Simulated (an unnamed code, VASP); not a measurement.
## ScAl2P3: VASP beside the unnamed code

```xyz
6
Lattice="3.6632 0.0000 0.0000 0.0000 3.6632 0.0000 0.0000 0.0000 8.4052" Properties=species:S:1:pos:R:3 pbc="T T T"
Sc    0.0000    0.0000    7.1742
Al    0.0000    0.0000    2.3125
Al    1.8316    1.8316    5.2212
P     0.0000    0.0000    4.5949
P     0.0000    1.8316    0.6974
P     1.8316    0.0000    0.6974
```

Alike in both runs: functional PBE; k mesh 10 × 10 × 6; occupations gaussian, width 0.1 eV; no spin polarisation.

The unnamed code relaxed the structure, and its values are those at the end. VASP's run is a single point on that final structure, the one shown.

```csv
,VASP,unnamed code
version,VASP 6.6.1,unnamed code
potentials or method,"VASP PAW PBE potentials, release 64 (Sc_sv, Al, P)","scalar-relativistic, plane waves, PAW"
plane-wave cutoff (eV),520,420
valence electrons in the cell,32,32
```

```csv
,VASP,unnamed code,unnamed code less VASP
gap on the k mesh at the Fermi level (eV),none,none,-
pressure (GPa),0.0,0.0,+0.01
rms of the force components (eV/Å),0.010,0.000,-0.0092
```

A gap of «none» marks a metal or a gap that the smearing closes.

How long it took:

|  | VASP | unnamed code |
| --- | --- | --- |
| wall time | not given | 5.1 min |
| run on | 1 core | 1 thread |
| processor | Intel Xeon Platinum 8375C (Ice Lake) | Intel Xeon at 2.5 GHz (Skylake/Cascade Lake) |
| launch command | `mpirun -np 1 vasp_std > vasp.out` | `dft run input.yaml --threads 1 --pin off --max-ram 2560MiB --backend cpu --events-out ev --progress --plain --runs-dir out` |

Each run was timed once on a host shared with other jobs, which can slow it. The unnamed code's time covers its whole relaxation, of 7 steps. The unnamed code was a development build. These times show the scale of the cost.
